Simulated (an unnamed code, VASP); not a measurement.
# LiCl in VASP and in the unnamed code

```
Li Cl
1.0
     6.07376    0.00000    0.00000
     0.00000    6.07376    0.00000
     0.00000    0.00000    6.07376
Li Cl
6 6
Cartesian
  4.5553 3.0369 0.0000
  3.0369 0.0000 4.5553
  0.0000 4.5553 3.0369
  0.0000 1.5184 3.0369
  1.5184 3.0369 0.0000
  3.0369 0.0000 1.5184
  3.0369 4.5553 0.0000
  4.5553 0.0000 3.0369
  0.0000 3.0369 4.5553
  1.5184 0.0000 3.0369
  0.0000 3.0369 1.5184
  3.0369 1.5184 0.0000
```

Alike in both runs: task relaxation of cell and atoms; functional PBE; k mesh 4 × 4 × 4; occupations gaussian, width 0.1 eV; no spin polarisation.

|  | VASP | unnamed code |
| --- | --- | --- |
| version | VASP 6.6.1 | unnamed code |
| potentials or method | VASP PAW PBE potentials, release 64 (Li_sv, Cl), cutoff 600 eV | scalar-relativistic, plane waves, PAW |
| valence electrons in the cell | 60 | 60 |

VASP gave:

| Property | Result |
| --- | --- |
| gap on the k mesh at the Fermi level, each at its own relaxed structure (eV) | 5.37 |
| relaxed volume (Å³/atom) | 25.70 |
| relaxed length of the cell vector where the two differ most in proportion (Å) | 6.756 |

Task: Which values does the unnamed code return?

Result: gap on the k mesh at the Fermi level, each at its own relaxed structure (eV): 5.34; relaxed volume (Å³/atom): 26.26; relaxed length of the cell vector where the two differ most in proportion (Å): 6.805.

Noted on VASP's run: the cutoff is under 1.25 times that of the potentials, so the pressure is a little rough; the volume moved by over 15 %.

Run times:

- unnamed code: 9.8 s of wall time on 1 thread of an AMD EPYC 9R45 (Zen 5), started by `dft run input.yaml --threads 1 --pin off --max-ram 2560MiB --backend cpu --events-out ev --progress --plain --runs-dir out`.

Each time is that of a single run on a host shared with other jobs, which can slow it. The unnamed code's time covers its whole relaxation, of 5 steps. The unnamed code was a development build. These times show the scale of the cost.
